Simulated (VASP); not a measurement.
Nb3Pb:

```
CELL_PARAMETERS angstrom
4.38000 0.00000 0.00000
0.00000 4.38000 0.00000
0.00000 0.00000 4.38000
ATOMIC_POSITIONS crystal
Pb 0.00000 0.00000 0.00000
Nb 0.00000 0.50000 0.50000
Nb 0.50000 0.00000 0.50000
Nb 0.50000 0.50000 0.00000
```

- Program: VASP 6.6.1
- Task: relaxation of cell and atoms
- Functional: PBE
- Potentials or basis: VASP PAW PBE potentials, release 64 (Pb_d, Nb_sv)
- Cutoff: 500 eV
- k mesh: 4 × 4 × 4
- Occupations: fermi-dirac, width 0.05 eV
- Spin: no spin polarisation

At the start: pressure -10.2 GPa; volume 21.01 Å³/atom.

How do energy, volume and symmetry change on relaxing?

Over 4 steps the energy falls by 55.3 meV/atom and the volume is 19.40 Å³/atom (-7.7 %); space group Pm-3m (No. 221, to 0.1 Å) before and after.

The path:
| step | energy change (eV) | largest force (eV/Å) | pressure (GPa) | volume (Å³) |
| --- | --- | --- | --- | --- |
| 1 | 0.0000 | 0.0000 | -10.23 | 84.03 |
| 2 | 0.3647 | 0.0000 | 23.65 | 68.74 |
| 3 | -0.2211 | 0.0000 | -0.40 | 77.77 |
| 4 | -0.2214 | 0.0000 | -0.06 | 77.60 |

Final structure:
```cif
data_structure
_symmetry_space_group_name_H-M 'P 1'
_symmetry_Int_Tables_number 1
_cell_length_a 4.2653
_cell_length_b 4.2653
_cell_length_c 4.2653
_cell_angle_alpha 90.000
_cell_angle_beta 90.000
_cell_angle_gamma 90.000
_cell_volume 77.60
loop_
_atom_site_label
_atom_site_type_symbol
_atom_site_fract_x
_atom_site_fract_y
_atom_site_fract_z
_atom_site_occupancy
Pb1 Pb 0.00000 0.00000 0.00000 1
Nb1 Nb 0.00000 0.50000 0.50000 1
Nb2 Nb 0.50000 0.00000 0.50000 1
Nb3 Nb 0.50000 0.50000 0.00000 1
```

Time and hardware: the PBE cell relaxation behind this (4 atoms in its input) took 2.3 min of wall time on one MPI rank of Intel Xeon (Emerald Rapids). Command: `mpirun -np 1 vasp_std > vasp.out`. The host was shared with other jobs.
